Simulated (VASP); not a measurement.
**CdTe: single point with PBE+D3(BJ)**

System: CdTe, a slab with vacuum.

```
CELL_PARAMETERS angstrom
4.67955 0.00000 0.00000
-2.33977 4.05261 0.00000
0.00000 0.00000 18.55991
ATOMIC_POSITIONS crystal
Cd 0.33333 0.66667 0.27101
Cd 0.33333 0.66667 0.53664
Te 0.66667 0.33333 0.24246
Te 0.00000 0.00000 0.50808
```

This cell differs from its parent crystal: layers slid over each other.

```yaml
Program: VASP 6.6.1
Task: single point
Functional: PBE
Dispersion: D3(BJ)
Potentials_or_basis: VASP PAW PBE potentials, release 64 (Cd, Te)
Cutoff: 400 eV
k_mesh: 6 × 6 × 1
Occupations: gaussian, width 0.05 eV
Spin: no spin polarisation
Dipole_correction: yes
Further_INCAR_settings: ALGO = Normal; EDIFF = 1e-06; NBANDS = 26; NELMDL = -8
```

- Largest force: 0.101 eV/Å
- Band gap on the k mesh: 0.56 eV
- Dispersion energy per atom: -0.190 eV

Forces on the atoms (eV/Å):
```
Cd   0.000  0.000  0.079
Cd   0.000  0.000 -0.013
Te   0.000  0.000  0.035
Te   0.000  0.000 -0.101
```

Levels at points of the mesh, in eV from the valence-band top:
```csv
k point,band 14,band 15,band 16,band 17,band 18,band 19,band 20,band 21,band 22,band 23
"(0.00, 0.00, 0.00)",-1.30,-0.72,-0.72,0.00,0.00,0.56,1.30,3.38,4.62,4.66
"(0.50, 0.00, 0.00)",-3.69,-1.81,-1.08,-1.08,-0.35,1.84,2.38,2.97,3.69,5.54
```

Wall time 120 s on 1 thread of Intel Xeon 8481C (shared host), peak memory 0.36 GiB.

Caveat: the cell differs from its parent crystal (layers slid over each other); semilocal functionals underestimate gaps, and a narrow one can read as zero; spin-orbit coupling is left out, which moves the levels of the heavy elements.
